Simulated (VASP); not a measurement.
Write the native input for VASP 6.6.1 that does the following.

| Property | Result |
| --- | --- |
| Task | single point |
| Functional | PBE |
| Potentials or basis | VASP PAW PBE potentials, release 64 (Sn_d, O) |
| Cutoff | 520 eV |
| k mesh | 6 × 6 × 8 |
| Occupations | gaussian, width 0.05 eV |
| Spin | no spin polarisation |
| Dipole correction | no |
| Further INCAR settings | ALGO = Normal; EDIFF = 1e-06; NBANDS = 35 |

The structure of SnO2 lies in POSCAR:

```
SnO2
1.0
    4.8277932898      0.0000000000      0.0000000000
    0.0000000000      4.8278069739      0.0000000000
    0.0000000000      0.0000000000      3.2379014683
Sn O
2 4
Direct
    0.4940854925      0.4923786679      0.5000000000
    0.0059244324     -0.0076290438      0.0000000000
    0.2460333887      0.3718415469      0.0000000000
    0.7932513738      0.1847361180      0.5000000000
    0.2539297908      0.8718108409      0.5000000000
    0.7067118058      0.6847668240      0.0000000000
```

This cell differs from its parent crystal: atoms displaced along several vibrational modes.

The input as run:

INCAR

```
SYSTEM = SnO2
PREC = Accurate
ENCUT = 520
EDIFF = 1E-6
ISMEAR = 0
SIGMA = 0.05
LREAL = .FALSE.
LASPH = .TRUE.
NELM = 80
ALGO = Normal
ISIF = 2
LWAVE = .FALSE.
LCHARG = .FALSE.
GGA = PE
NBANDS = 35
```

KPOINTS

```
regular mesh
0
G
  6 6 8
  0 0 0
```

Potentials or basis: VASP PAW PBE potentials, release 64 (Sn_d, O).

Launch:

```console
$ cat potpaw_PBE.64/Sn_d/POTCAR potpaw_PBE.64/O/POTCAR > POTCAR
$ mpirun -np 1 vasp_std > vasp.out
```

Results of the run:

```yaml
Pressure: -2.5 GPa
Largest_force: 0.770 eV/Å
Band_gap_on_the_k_mesh: 0.95 eV (least direct gap 0.97 eV)
```

Caveat: the cell differs from its parent crystal (atoms displaced along several vibrational modes); spin-orbit coupling is left out, which moves the levels of the heavy elements.

Run time: 5.6 min on 1 thread of Intel Xeon 8259CL (shared host), peak memory 0.32 GiB.
